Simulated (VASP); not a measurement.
Here is a VASP 6.6.1 calculation.

INCAR

```
ALGO = Normal
EDIFF = 1E-7
EDIFFG = -0.001
ENCUT = 500
GGA_COMPAT = False
IBRION = 2
ISIF = 3
ISMEAR = -1
LASPH = True
LCHARG = False
LREAL = False
LWAVE = False
NELM = 120
NELMIN = 4
NSW = 80
PREC = Accurate
SIGMA = 0.15
```

The input KPOINTS:

```
k-points
0
Gamma
  10 10 10
```

POSCAR

```
Al2Au
1.0
    0.0000000000      2.9783079573      2.9783079573
    2.9783079573      0.0000000000      2.9783079573
    2.9783079573      2.9783079573      0.0000000000
Al Au
2 1
Direct
    0.2500000000      0.2500000000      0.2500000000
    0.7500000000      0.7500000000      0.7500000000
    0.0000000000      0.0000000000      0.0000000000
```

Potentials or basis: VASP PAW LDA potentials, release 64 (Al, Au).

Command:

```sh
$ cat potpaw_LDA.64/Al/POTCAR potpaw_LDA.64/Au/POTCAR > POTCAR
$ mpirun -np 1 vasp_std > vasp.out
```

Question: What does it give for the space group after relaxing (to 0.1 Å)?

Answer: Fm-3m (No. 225).

Question: What does it give for the band gap on the k mesh?

Answer: Zero (an odd number of electrons rules out a gap without spin polarisation).

Question: What does it give for the relaxed cell?

Answer: a = 4.215 Å, b = 4.215 Å, c = 4.215 Å, α = 60.00°, β = 60.00°, γ = 60.00°.

Final structure:
```
Al Au
1.0
     0.00000    2.98045    2.98045
     2.98045    0.00000    2.98045
     2.98045    2.98045    0.00000
Al Au
2 1
Cartesian
  1.4902 1.4902 1.4902
  4.4707 4.4707 4.4707
  0.0000 0.0000 0.0000
```

Caveat: spin-orbit coupling is left out, which moves the levels of the heavy elements.

The LDA cell relaxation behind this (3 atoms in its input) needed 22 s on one MPI rank of Intel Xeon 8481C. The host was shared, so the time is rough.
